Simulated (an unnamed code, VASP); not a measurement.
# Al25Cu: VASP beside the unnamed code

```
Cu Al
1.0
     0.00000    6.06063    6.06063
     6.06063    0.00000    6.06063
     6.06063    6.06063    0.00000
Cu Al
1 25
Cartesian
  2.0202 2.0202 0.0000
  5.0505 5.0505 0.0000
  1.9446 0.0208 1.8868
  4.0197 2.0958 1.8868
  6.1264 3.9746 2.2019
  3.9746 0.0658 3.8587
  6.0814 1.9446 4.1739
  8.1565 4.0197 4.1739
  0.0208 1.9446 1.8868
  2.0958 4.0197 1.8868
  3.9746 6.1264 2.2019
  2.0202 2.0202 4.0245
  4.0238 4.0238 4.0782
  6.0773 6.0773 4.0782
  4.0206 1.9743 6.0606
  6.0882 4.0128 6.0606
  8.1267 6.0804 6.0606
  0.0658 3.9746 3.8587
  1.9446 6.0814 4.1739
  4.0197 8.1565 4.1739
  1.9743 4.0206 6.0606
  4.0128 6.0882 6.0606
  6.0804 8.1267 6.0606
  4.0238 4.0238 8.0430
  6.0773 6.0773 8.0430
  8.0808 8.0808 8.0967
```

Alike in both runs: functional PBE; k mesh 4 × 4 × 4; occupations methfessel-paxton of order 1, width 0.1 eV; no spin polarisation.

The unnamed code relaxed the structure, and its values are those at the end. VASP's run is a single point on that final structure, the one shown.

|  | VASP | unnamed code |
| --- | --- | --- |
| version | VASP 6.6.1 | unnamed code |
| potentials or method | VASP PAW PBE potentials, release 64 (Cu, Al) | scalar-relativistic, plane waves, PAW |
| plane-wave cutoff (eV) | 520 | 420 |
| valence electrons in the cell | 86 | 94 |

```tsv
	VASP	unnamed code	unnamed code less VASP
gap on the k mesh at the Fermi level (eV)	none	none	-
rms of the force components (eV/Å)	0.007	0.006	-0.0017
```

A gap of «none» marks a metal or a gap that the smearing closes. With one functional, cell and mesh, what is left measures potentials, basis and numerics. VASP's potentials hold 86 valence electrons a cell and the unnamed code's 94, so a difference there can come from the potentials and not from the codes.

Cost of the runs:

|  | VASP | unnamed code |
| --- | --- | --- |
| wall time | not given | 28 s |
| run on | 1 core | 8 threads |
| processor | virtual AMD Turin | Intel Xeon Platinum 8488C (Sapphire Rapids) |
| launch command | `mpirun -np 1 vasp_std > vasp.out` | `dft run input.yaml --threads 8 --pin off --max-ram 16384MiB --backend cpu --events-out ev --progress --plain --runs-dir out` |

Each time is that of a single run on a shared host, so it is rough. The unnamed code's time covers its whole relaxation, of 5 steps. The unnamed code was a development build. These times show the scale of the cost.
